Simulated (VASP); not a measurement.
# SiC in VASP: a series of runs, part 2 of 2

VASP 6.6.1.

### 3 Single point, PBE (the part above a cut slid along it)

Input file INCAR:

```
  PREC = Accurate
  ENCUT = 520
  EDIFF = 1E-6
  ISMEAR = 0
  SIGMA = 0.05
  LREAL = False
  LASPH = True
  NELM = 100
  ALGO = Normal
  ISIF = 2
  LWAVE = False
  LCHARG = False
  GGA = PE
  NBANDS = 26
```

Input file KPOINTS:

```
Automatic mesh
0
Gamma
  10 10 3
```

Input file POSCAR:

```
SiC
1.0
   -3.0917664073      0.0000000000      0.0000000000
    1.5458832036     -2.6775482513      0.0000000000
   -3.0919209956      1.7851214192     10.1480423548
Si C
4 4
Direct
    0.0626152885      0.9373847115      0.9060317656
    0.3959652885      0.6040347115      0.4060317656
    0.2293069552      0.7706930448      0.1560317656
   -0.1040430448      1.1040430448      0.6560317656
    0.6040180448      0.3959819552      0.0939682344
    0.2706680448      0.7293319552      0.5939682344
    0.1040097115      0.8959902885      0.3439682344
   -0.2293402885      1.2293402885      0.8439682344
```

Potentials or basis: VASP PAW PBE potentials, release 64 (Si, C).

On the command line:

```
cat potpaw_PBE.64/Si/POTCAR potpaw_PBE.64/C/POTCAR > POTCAR
mpirun -np 1 vasp_std > vasp.out
```

OUTCAR:

```text
PREC = Accurate
   ENCUT = 520
   EDIFF = 1E-6
   ISMEAR = 0
   LREAL = False
   LASPH = True
   NELM = 100
   ISIF = 2
   GGA = PE

 ion  position               nearest neighbor table
   1  0.063  0.937  0.906-   8 1.89   8 1.89   8 1.89   3 3.10   3 3.10   4 3.10   4 3.10   4 3.10
                             3 3.10
   2  0.396  0.604  0.406-   7 1.89   7 1.89   7 1.89   6 1.91   4 3.10   3 3.10   3 3.10   4 3.10
                             3 3.10   4 3.10
   3  0.229  0.771  0.156-   5 1.89   5 1.89   5 1.89   7 1.91   1 3.10   1 3.10   2 3.10   2 3.10
                             2 3.10   1 3.10
   4  0.896  0.104  0.656-   6 1.89   6 1.89   6 1.89   8 1.91   2 3.10   1 3.10   1 3.10   2 3.10
                             1 3.10   2 3.10
   5  0.604  0.396  0.094-   3 1.89   3 1.89   3 1.89
   6  0.271  0.729  0.594-   4 1.89   4 1.89   4 1.89   2 1.91
   7  0.104  0.896  0.344-   2 1.89   2 1.89   2 1.89   3 1.91
   8  0.771  0.229  0.844-   1 1.89   1 1.89   1 1.89   4 1.91

  LATTYP: Found a base centered monoclinic cell.
 ALAT       =     5.3550965025
 B/A-ratio  =     0.5773502692
 C/A-ratio  =     1.9241125406
 COS(beta)  =    -0.1732227159

  Lattice vectors:

 A1 = (  -1.5458832036,   2.6775482513,   0.0000000000)
 A2 = (  -3.0917664073,   0.0000000000,   0.0000000000)
 A3 = (   1.5457286153,  -0.8924268321,  10.1480423548)

Analysis of symmetry for initial positions (statically):
=====================================================================
 Subroutine PRICEL returns:
 Original cell was already a primitive cell.

 Routine SETGRP: Setting up the symmetry group for a
 base centered monoclinic supercell.

 Subroutine GETGRP returns: Found  2 space group operations
 (whereof  2 operations were pure point group operations)
 out of a pool of  4 trial point group operations.

The static configuration has the point symmetry C_1h.

Analysis of symmetry for dynamics (positions and initial velocities):
=====================================================================
 Subroutine PRICEL returns:
[... 168 lines left out ...]
   GGA     = PE    functional components
   LHFCALC =     F    Hartree Fock is set to
   AEXX    =    0.0000 exact exchange contribution
   IVDW    =     0    specifies the selected vdW correction
   LEPSILON=     F    determine dielectric tensor
   LRPA    =     F    only Hartree local field effects (RPA)
 non-spin polarized calculation
 Gauss-broadening in eV      SIGMA  =   0.05
  energy-cutoff  :      520.00
  volume of cell :       84.01
 maximum number of plane-waves:      2280
   NGX = 11   NGY = 11   NGZ = 39

 number of electron      32.0000001 magnetization

 Free energy of the ion-electron system (eV)
  ---------------------------------------------------
  ext. energy  EPLUGINS =         0.00000000
  ---------------------------------------------------
  free energy    TOTEN  =       -57.28145368 eV

  energy without entropy =      -57.28145368  energy(sigma->0) =      -57.28145368

 E-fermi :   8.8874     XC(G=0): -11.3420

 val. band max:        8.6798343696   @ k =   0.1000  -0.0000  -0.0000
 cond. band min:       9.2421266388   @ k =   0.5000   0.5000   0.0000
 fundamental gap:      0.5622922692
 Fermi energy:         8.8873786281

 k-point     1 :       0.0000    0.0000    0.0000
  band No.  band energies     occupation
      1      -7.3377      2.00000
      2      -6.1792      2.00000
      3      -6.0446      2.00000
      4      -3.7778      2.00000
      5      -0.3646      2.00000
      6       3.6534      2.00000
[... 685 lines left out ...]
     25      17.4940      0.00000
     26      18.0222      0.00000

 [... further k-points ...]

------------------------ aborting loop because EDIFF is reached ----------------------------------------

  FORCE on cell =-STRESS in cart. coord.  units (eV):
  Direction    XX          YY          ZZ          XY          YZ          ZX
  --------------------------------------------------------------------------------------
  -------------------------------------------------------------------------------------
  Total       -2.9590423     -2.9588437      6.1141955      0.0001720      0.0019893     -0.0034455
  in kB      -56.4333073    -56.4295205    116.6067397      0.0032794      0.0379385     -0.0657114
  external PRESSURE =       1.2479706 kB  Pullay stress =       0.0000000 kB

 VOLUME and BASIS-vectors are now :
 -----------------------------------------------------------------------------
  energy-cutoff  :      520.00
  volume of cell :       84.01
      direct lattice vectors                 reciprocal lattice vectors
    -3.091766407  0.000000000  0.000000000    -0.323439700 -0.186737998 -0.065697400
     1.545883204 -2.677548251  0.000000000     0.000000000 -0.373475996  0.065697400
    -3.091920996  1.785121419 10.148042355     0.000000000  0.000000000  0.098541173

 POSITION                                       TOTAL-FORCE (eV/Angst)
 -----------------------------------------------------------------------------------
     -1.54588     -0.89252      9.19445         0.000410     -0.000236      0.178160
     -1.54588     -0.89252      4.12043        -0.000191      0.000110     -0.245173
      0.00000     -1.78503      1.58342         0.000266     -0.000154      0.106042
     -4.63765      0.89252      6.65744         0.000228     -0.000132     -0.644775
     -1.54588     -0.89252      0.95359        -0.001295      0.000748      1.467765
     -1.54588     -0.89252      6.02761        -0.000040      0.000023      0.203740
     -0.00000     -1.78503      3.49060         0.000243     -0.000140      0.357331
     -4.63765      0.89252      8.56463         0.000379     -0.000219     -1.423089
 -----------------------------------------------------------------------------------
    total drift:                                0.000015     -0.000009     -0.000459

  FREE ENERGIE OF THE ION-ELECTRON SYSTEM (eV)
  ---------------------------------------------------
  free  energy   TOTEN  =       -57.2814536825 eV

  energy  without entropy=      -57.2814536824  energy(sigma->0) =      -57.28145368
```

OSZICAR:

```text
N       E                     dE             d eps       ncg     rms          rms(c)
DAV:   1     0.741356452812E+02    0.74136E+02   -0.14236E+04  4472   0.110E+03
DAV:   2    -0.573995475596E+02   -0.13154E+03   -0.12168E+03  5754   0.193E+02
DAV:   3    -0.646753692681E+02   -0.72758E+01   -0.72050E+01  6092   0.423E+01
DAV:   4    -0.647722035334E+02   -0.96834E-01   -0.96674E-01  5760   0.563E+00
DAV:   5    -0.647739785256E+02   -0.17750E-02   -0.17736E-02  5950   0.712E-01    0.172E+01
DAV:   6    -0.574244254359E+02    0.73496E+01   -0.19522E+01  5682   0.195E+01    0.749E+00
DAV:   7    -0.573164181209E+02    0.10801E+00   -0.19267E+00  6056   0.663E+00    0.337E+00
DAV:   8    -0.572846026516E+02    0.31815E-01   -0.12881E-01  5598   0.182E+00    0.120E+00
DAV:   9    -0.572808850371E+02    0.37176E-02   -0.15034E-02  5862   0.741E-01    0.251E-01
DAV:  10    -0.572812448896E+02   -0.35985E-03   -0.14697E-03  5866   0.243E-01    0.119E-01
DAV:  11    -0.572814248871E+02   -0.18000E-03   -0.30130E-04  5380   0.940E-02    0.441E-02
DAV:  12    -0.572814499169E+02   -0.25030E-04   -0.36552E-05  6468   0.435E-02    0.153E-02
DAV:  13    -0.572814535383E+02   -0.36214E-05   -0.12107E-05  5336   0.205E-02    0.895E-03
DAV:  14    -0.572814536825E+02   -0.14417E-06   -0.14005E-06  4034   0.662E-03
   1 F= -.57281454E+02 E0= -.57281454E+02  d E =-.125729E-10
```

Run time: 83 s. Hardware: 1 thread of Intel Xeon 6975P-C (Granite Rapids), shared host; peak memory 0.28 GiB.

Results:

```
Free energy            : -57.2815 eV
Pressure               : 0.1 GPa
Largest force          : 1.468 eV/Å
Band gap on the k mesh : 0.56 eV (least direct gap 1.05 eV)
```

Forces on the atoms (eV/Å):
```
Si   0.000  0.000  0.178
Si   0.000  0.000 -0.245
Si   0.000  0.000  0.106
Si   0.000  0.000 -0.645
C   -0.001  0.001  1.468
C    0.000  0.000  0.204
C    0.000  0.000  0.357
C    0.000  0.000 -1.423
```

Caveat: the cell differs from its parent crystal (the part above a cut slid along it); the stress differs along the axes, from -6 to 12 GPa; semilocal functionals underestimate gaps, and a narrow one can read as zero; forces of over 1 eV/Å act on the atoms, so gaps and moduli don't describe the material at rest. A k mesh can miss the band edges.
